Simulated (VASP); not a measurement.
Here is a VASP 6.6.1 calculation.

Contents of POSCAR:

```
Ag
1.0
    2.9401015088      0.0000000000      0.0000000000
   -1.4700507544      2.5462025963      0.0000000000
    0.0000000000      0.0000000000      4.7629644442
Ag
2
Direct
    0.2733333333      0.6366666667      0.2050000000
    0.7266666667      0.3633333333      0.7950000000
```

The input INCAR.step1:

```
ALGO     = Normal         # electronic algorithm
EDIFF    = 1E-5           # SCF threshold, eV
ENCUT    = 510            # plane-wave cutoff, eV
GGA      = PE             # functional
GGA_COMPAT= False        
ISMEAR   = -1             # smearing method
LASPH    = True           # aspherical terms in the spheres
LCHARG   = False          # write CHGCAR
LREAL    = False          # projectors in reciprocal space
LWAVE    = True           # write WAVECAR
NBANDS   = 26             # bands
NELM     = 120            # most SCF steps
PREC     = Accurate       # precision mode
SIGMA    = 0.05           # smearing width, eV
```

The input INCAR.step2:

```
ALGO     = Normal         # electronic algorithm
EDIFF    = 1E-8           # SCF threshold, eV
ENCUT    = 510            # plane-wave cutoff, eV
GGA_COMPAT= False        
ISIF     = 2              # what is computed and relaxed
ISMEAR   = -1             # smearing method
ISTART   = 1            
LASPH    = True           # aspherical terms in the spheres
LCHARG   = False          # write CHGCAR
LEFG     = True         
LMIXTAU  = True         
LREAL    = False          # projectors in reciprocal space
LWAVE    = False          # write WAVECAR
METAGGA  = R2SCAN         # meta-GGA
NBANDS   = 26             # bands
NELM     = 120            # most SCF steps
PREC     = Accurate       # precision mode
SIGMA    = 0.05           # smearing width, eV
```

KPOINTS

```
k-points
0
Gamma
  12 12 6
```

Potentials or basis: VASP PAW PBE potentials, release 64 (Ag_sv_GW).

Launch:

```sh
$ cat potpaw_PBE.64/Ag_sv_GW/POTCAR > POTCAR
$ cp INCAR.step1 INCAR
$ mpirun -np 1 vasp_std > vasp.out
$ cp INCAR.step2 INCAR
$ mpirun -np 1 vasp_std > vasp.out
```

Predict the band gap on the k mesh.

zero (bands 19 and 20 overlap by 7.19 eV).

Estimate the largest force.

3.605 eV/Å.

What does it give for the pressure?

6.5 GPa.

Forces on the atoms (eV/Å):
```
Ag   0.982  0.567  3.422
Ag  -0.982 -0.567 -3.422
```

Caveat: the cell differs from its parent crystal (shortest bond scaled by 0.82); the stress differs along the axes, from -0 to 15 GPa; without QUAD_EFG the Cq values of the log hold for a quadrupole moment of 1 mb, not for the nuclei; the PAW data sets were made with another functional, which shifts forces and pressure a little.

The VASP run behind this (2 atoms in its input) needed 16 min (wall time) on one MPI rank of Intel Xeon Platinum 8259CL (Skylake/Cascade Lake). The host was shared with other jobs, which can slow a run.
